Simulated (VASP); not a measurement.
# GaH (P6/mmm) in VASP: notebook, part 2 of 2

VASP 6.6.1.

## (4) Single point, PBE

This run uses another cell than the first one, of 11.82 Å³/atom.

INCAR

```
PREC = Accurate ; ENCUT = 500
EDIFF = 1E-6 ; ISMEAR = 0
SIGMA = 0.1 ; LREAL = F
LASPH = T ; NELM = 120
ALGO = Normal ; ISIF = 2
LWAVE = F ; LCHARG = T
GGA = PE ; LELF = T
LVHAR = T ; NBANDS = 14
GGA_COMPAT = F
```

KPOINTS

```
regular mesh
0
Gamma
  6 6 6
```

POSCAR

```
GaH
1.0
    2.7912293608      0.0000000000      0.0000000000
   -1.3956146804      2.4172755343      0.0000000000
    0.0000000000      0.0000000000      3.5036127793
Ga H
1 1
Direct
    0.0000000000      0.0000000000      0.5000000000
    0.0000000000      0.0000000000      0.0000000000
```

Potentials or basis: VASP PAW PBE potentials, release 64 (Ga_d, H).

Started as:

```bash
> cat potpaw_PBE.64/Ga_d/POTCAR potpaw_PBE.64/H/POTCAR > POTCAR
> mpirun -np 1 vasp_std > vasp.out
```

OUTCAR:

```text
PREC = Accurate
   ENCUT = 500
   EDIFF = 1E-6
   ISMEAR = 0
   LREAL = F
   LASPH = T
   NELM = 120
   ISIF = 2
   GGA = PE

 ion  position               nearest neighbor table
   1  0.000  0.000  0.500-   2 1.75   2 1.75
   2  0.000  0.000  0.000-   1 1.75   1 1.75

  LATTYP: Found a hexagonal cell.
 ALAT       =     2.7912293608
 C/A-ratio  =     1.2552220998

  Lattice vectors:

 A1 = (   2.7912293608,   0.0000000000,   0.0000000000)
 A2 = (  -1.3956146804,   2.4172755343,   0.0000000000)
 A3 = (   0.0000000000,   0.0000000000,   3.5036127793)

Analysis of symmetry for initial positions (statically):
=====================================================================
 Subroutine PRICEL returns:
 Original cell was already a primitive cell.

 Routine SETGRP: Setting up the symmetry group for a
 hexagonal supercell.

 Subroutine GETGRP returns: Found 24 space group operations
 (whereof 24 operations were pure point group operations)
 out of a pool of 24 trial point group operations.

The static configuration has the point symmetry D_6h.

Analysis of symmetry for dynamics (positions and initial velocities):
=====================================================================
 Subroutine PRICEL returns:
 Original cell was already a primitive cell.

 Routine SETGRP: Setting up the symmetry group for a
 hexagonal supercell.

 Subroutine GETGRP returns: Found 24 space group operations
 (whereof 24 operations were pure point group operations)
 out of a pool of 24 trial point group operations.

The dynamic configuration has the point symmetry D_6h.

 Subroutine INISYM returns: Found 24 space group operations
 (whereof 24 operations are pure point group operations),
 and found     1 'primitive' translations

----------------------------------------------------------------------------------------

                                     Primitive cell

  volume of cell :      23.6395

  direct lattice vectors                    reciprocal lattice vectors
     2.791229361  0.000000000  0.000000000     0.358265076  0.206844438  0.000000000
    -1.395614680  2.417275534  0.000000000     0.000000000  0.413688877  0.000000000
     0.000000000  0.000000000  3.503612779     0.000000000  0.000000000  0.285419669

  length of vectors
     2.791229361  2.791229361  3.503612779     0.413688877  0.413688877  0.285419669

  position of ions in fractional coordinates (direct lattice)
     0.000000000  0.000000000  0.500000000
     0.000000000  0.000000000  0.000000000

  ion indices of the primitive-cell ions
   primitive index   ion index
                 1           1
                 2           2

----------------------------------------------------------------------------------------

 KPOINTS: regular mesh

Automatic generation of k-mesh.
 Grid dimensions read from file:
 generate k-points for:    6    6    6

 Generating k-lattice:

  Cartesian coordinates                     Fractional coordinates (reciprocal lattice)
     0.059710846  0.034474073  0.000000000     0.166666667 -0.000000000  0.000000000
     0.000000000  0.068948146  0.000000000     0.000000000  0.166666667  0.000000000
     0.000000000  0.000000000  0.047569945     0.000000000  0.000000000  0.166666667

  Length of vectors
     0.068948146  0.068948146  0.047569945

  Shift w.r.t. Gamma in fractional coordinates (k-lattice)
     0.000000000  0.000000000  0.000000000

 Subroutine IBZKPT returns following result:
 ===========================================

 Found     28 irreducible k-points:

 Following reciprocal coordinates:
            Coordinates               Weight
  0.000000  0.000000  0.000000      1.000000
  0.166667  0.000000  0.000000      6.000000
  0.333333  0.000000  0.000000      6.000000
  0.500000  0.000000  0.000000      3.000000
  0.166667  0.166667  0.000000      6.000000
  0.333333  0.166667  0.000000     12.000000
[... 16 lines left out ...]
  0.166667  0.000000  0.500000      6.000000
  0.333333  0.000000  0.500000      6.000000
 [... further k-points ...]
   k-points           NKPTS =     28   k-points in BZ     NKDIM =     28   number of bands    NBANDS=     14
   number of dos      NEDOS =    301   number of ions     NIONS =      2
   total plane-waves  NPLWV =  11200
   dimension x,y,z NGX =    20 NGY =   20 NGZ =   28
   dimension x,y,z NGXF=    40 NGYF=   40 NGZF=   56
   ions per type =               1   1
   NGX,Y,Z   is equivalent  to a cutoff of  11.91, 11.91, 13.29 a.u.
   NGXF,Y,Z  is equivalent  to a cutoff of  23.82, 23.82, 26.57 a.u.
 SYSTEM =  unknown system
   PREC   = accura    normal or accurate (medium, high low for compatibility)
   ISTART =      0    job   : 0-new  1-cont  2-samecut
   ICHARG =      2    charge: 1-file 2-atom 10-const
   ISPIN  =      1    spin polarized calculation?
   LNONCOLLINEAR =      F non collinear calculations
   LSORBIT =      F    spin-orbit coupling
   LASPH  =      T    aspherical Exc in radial PAW
   ENCUT  =  500.0 eV  36.75 Ry    6.06 a.u.   5.09  5.09  6.39*2*pi/ulx,y,z
   NELM   =    120;   NELMIN=  2; NELMDL= -5     # of ELM steps
   EDIFF  = 0.1E-05   stopping-criterion for ELM
   LREAL  =      F    real-space projection
   EDIFFG = 0.1E-04   stopping-criterion for IOM
   NSW    =      0    number of steps for IOM
   IBRION =     -1    ionic relax: 0-MD 1-quasi-New 2-CG
   NFREE  =      0    steps in history (QN), initial steepest desc. (CG)
   ISIF   =      2    stress and relaxation
   ISYM   =      2    0-nonsym 1-usesym 2-fastsym
   POTIM  = 0.5000    time-step for ionic-motion
   TEBEG  =    0.0;   TEEND  =   0.0 temperature during run
   PSTRESS=    0.0 pullay stress
   NELECT =      14.0000    total number of electrons
   NUPDOWN=      -1.0000    fix difference up-down
   EMIN   =  10.00;   EMAX   =-10.00  energy-range for DOS
   EFERMI =   0.00;   METHOD = LEGACY
   ISMEAR =     0;   SIGMA  =   0.10  broadening in eV -4-tet -1-fermi 0-gaus
   EFERMI_NEDOS =   21; number of points for ismear=-14 and -15
   IALGO  =     38    algorithm
   IMIX   =      4    mixing-type and parameters
     AMIX     =   0.40;   BMIX     =  1.00
     AMIX_MAG =   1.60;   BMIX_MAG =  1.00
  volume/ion in A,a.u.               =      11.82        79.76
  Fermi-wavevector in a.u.,A,eV,Ry     =   1.374796  2.597988 25.715881  1.890064
  Thomas-Fermi vector in A             =   2.500190
   LORBIT       =      0    0 simple, 1 ext, 2 COOP (PROOUT), +10 PAW based schemes
   GGA     = PE    functional components
   LHFCALC =     F    Hartree Fock is set to
   AEXX    =    0.0000 exact exchange contribution
   IVDW    =     0    specifies the selected vdW correction
   LEPSILON=     F    determine dielectric tensor
   LRPA    =     F    only Hartree local field effects (RPA)
 non-spin polarized calculation
 Gauss-broadening in eV      SIGMA  =   0.10
  energy-cutoff  :      500.00
  volume of cell :       23.64
 maximum number of plane-waves:       613
   NGX = 11   NGY = 11   NGZ = 13

 number of electron      14.0000001 magnetization

 Free energy of the ion-electron system (eV)
  ---------------------------------------------------
  ext. energy  EPLUGINS =         0.00000000
  ---------------------------------------------------
  free energy    TOTEN  =        -5.86415217 eV

  energy without entropy =       -5.86244942  energy(sigma->0) =       -5.86330080

 E-fermi :   4.0550     XC(G=0): -10.3874

 val. band max:        3.8572772512   @ k =   0.3333   0.0000   0.0000
 cond. band min:       4.1022288139   @ k =   0.3333   0.3333   0.3333
 fundamental gap:      0.2449515626
 Fermi energy:         4.0549666211

 k-point     1 :       0.0000    0.0000    0.0000
  band No.  band energies     occupation
      1     -11.1717      2.00000
      2     -10.9568      2.00000
      3     -10.9568      2.00000
      4     -10.7096      2.00000
      5     -10.7096      2.00000
      6      -7.1875      2.00000
      7       4.9769      0.00000
      8       5.6608      0.00000
      9      17.0372      0.00000
     10      17.0372      0.00000
     11      18.8208      0.00000
     12      21.6784      0.00000
     13      21.8162      0.00000
     14      21.8162      0.00000
[... 375 lines left out ...]
 k-point    24 :       0.3333    0.0000    0.5000
  band No.  band energies     occupation
      1     -11.0946      2.00000
      2     -10.9000      2.00000
      3     -10.7912      2.00000
      4     -10.7580      2.00000
      5     -10.7187      2.00000
      6      -1.8391      2.00000
      7      -1.3227      2.00000
      8       7.0064      0.00000
      9      10.1060      0.00000
     10      14.0411      0.00000
     11      17.8886      0.00000
     12      17.9948      0.00000
     13      19.8083      0.00000
     14      22.5393      0.00000

 [... further k-points ...]
[... 5 lines left out ...]
  --------------------------------------------------------------------------------------
  -------------------------------------------------------------------------------------
  Total       -0.0109739     -0.0109739      0.0181442     -0.0000000     -0.0000000      0.0000000
  in kB       -0.7437649     -0.7437649      1.2297324     -0.0000000     -0.0000000      0.0000000
  external PRESSURE =      -0.0859325 kB  Pullay stress =       0.0000000 kB

 VOLUME and BASIS-vectors are now :
 -----------------------------------------------------------------------------
  energy-cutoff  :      500.00
  volume of cell :       23.64
      direct lattice vectors                 reciprocal lattice vectors
     2.791229361  0.000000000  0.000000000     0.358265076  0.206844438  0.000000000
    -1.395614680  2.417275534  0.000000000     0.000000000  0.413688877  0.000000000
     0.000000000  0.000000000  3.503612779     0.000000000  0.000000000  0.285419669

 POSITION                                       TOTAL-FORCE (eV/Angst)
 -----------------------------------------------------------------------------------
      0.00000      0.00000      1.75181        -0.000000      0.000000      0.000000
      0.00000      0.00000      0.00000         0.000000      0.000000      0.000000
 -----------------------------------------------------------------------------------
    total drift:                               -0.000000      0.000000      0.000000

  FREE ENERGIE OF THE ION-ELECTRON SYSTEM (eV)
  ---------------------------------------------------
  free  energy   TOTEN  =        -5.8641521749 eV

  energy  without entropy=       -5.8624494202  energy(sigma->0) =       -5.86330080
```

OSZICAR:

```text
N       E                     dE             d eps       ncg     rms          rms(c)
DAV:   1     0.497450159843E+02    0.49745E+02   -0.64323E+03   806   0.160E+03
DAV:   2    -0.285072883458E+01   -0.52596E+02   -0.50107E+02   856   0.270E+02
DAV:   3    -0.605774357377E+01   -0.32070E+01   -0.32003E+01   904   0.488E+01
DAV:   4    -0.608941407488E+01   -0.31671E-01   -0.31667E-01   946   0.532E+00
DAV:   5    -0.608975636691E+01   -0.34229E-03   -0.34229E-03   948   0.529E-01    0.275E+00
DAV:   6    -0.589615294949E+01    0.19360E+00   -0.19341E-01  1052   0.694E+00    0.128E+00
DAV:   7    -0.586279803763E+01    0.33355E-01   -0.79534E-02   944   0.240E+00    0.263E-01
DAV:   8    -0.586379059336E+01   -0.99256E-03   -0.99880E-03   916   0.110E+00    0.131E-01
DAV:   9    -0.586412757674E+01   -0.33698E-03   -0.48860E-04   880   0.166E-01    0.164E-02
DAV:  10    -0.586415069568E+01   -0.23119E-04   -0.26283E-05   934   0.381E-02    0.798E-03
DAV:  11    -0.586415218790E+01   -0.14922E-05   -0.48574E-06   868   0.201E-02    0.904E-04
DAV:  12    -0.586415217489E+01    0.13013E-07   -0.65573E-08   584   0.270E-03
   1 F= -.58641522E+01 E0= -.58633008E+01  d E =-.170275E-02
```

Run time: 16 s. Hardware: 1 thread of Intel Xeon 8259CL, shared host; peak memory 0.13 GiB.

Results:

```
Free energy            : -5.8642 eV
Pressure               : 0.0 GPa
Band gap on the k mesh : zero (bands 7 and 8 overlap by 3.14 eV)
```

Caveat: the k points lie up to 0.43 Å⁻¹ apart, too coarse for converged energies and pressures of a metal.

## (5) The runs side by side

```tsv
cell	gap on the mesh (eV)	pressure (GPa)
a = 2.840, b = 2.840, c = 3.317 Å, angles 90.0, 90.0, 120.0°, 2 atoms	none	4.3
a = 2.807, b = 2.807, c = 3.469 Å, angles 90.0, 90.0, 120.0°, 2 atoms	none	0.4
a = 2.791, b = 2.791, c = 3.504 Å, angles 90.0, 90.0, 120.0°, 2 atoms	none	0.0
```

Alike in all rows: task single point; level PBE; potentials or basis VASP PAW PBE potentials, release 64 (Ga_d, H); no spin polarisation; k mesh 6 × 6 × 6; cutoff (eV) 500; smearing gaussian 0.1 eV.

Caveats: all runs use coarse meshes.

Absolute energies hang on the potentials; compare differences alone.

The gap in the log of VASP goes by the Fermi energy; the results here count the filled bands.